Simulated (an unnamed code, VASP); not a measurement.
## Nb in VASP and in the unnamed code

```
Nb
1.0
    -1.58075    1.58075    1.62235
     1.58075   -1.58075    1.62235
     1.58075    1.58075   -1.62235
Nb
1
Direct
  0.00000 0.00000 0.00000
```

Change from the starting cell: strain -0.050 along x and y, -0.025 along z, atoms carried along.

Alike in both runs: task single point; functional r2SCAN; k mesh 20 × 20 × 20; occupations gaussian, width 0.15 eV; no spin polarisation.

|  | VASP | unnamed code |
| --- | --- | --- |
| version | VASP 6.6.1 | unnamed code |
| potentials or method | VASP PAW PBE potentials, release 64 (Nb_sv) | scalar-relativistic, plane waves, PAW |
| plane-wave cutoff (eV) | 520 | 500 |
| valence electrons in the cell | 13 | 13 |

|  | VASP | unnamed code | unnamed code less VASP |
| --- | --- | --- | --- |
| gap on the k mesh at the Fermi level (eV) | none | none | - |
| pressure (GPa) | 22.1 | 22.3 | +0.21 |
| traceless stress, the component that is largest in VASP (GPa) | -2.82 | -2.81 | +0.001 |

VASP's potentials were made for PBE, not for r2SCAN. A gap of «none» marks a metal or a gap that the smearing closes. The functional is the same, so the differences come from potentials, cutoffs and numerics.
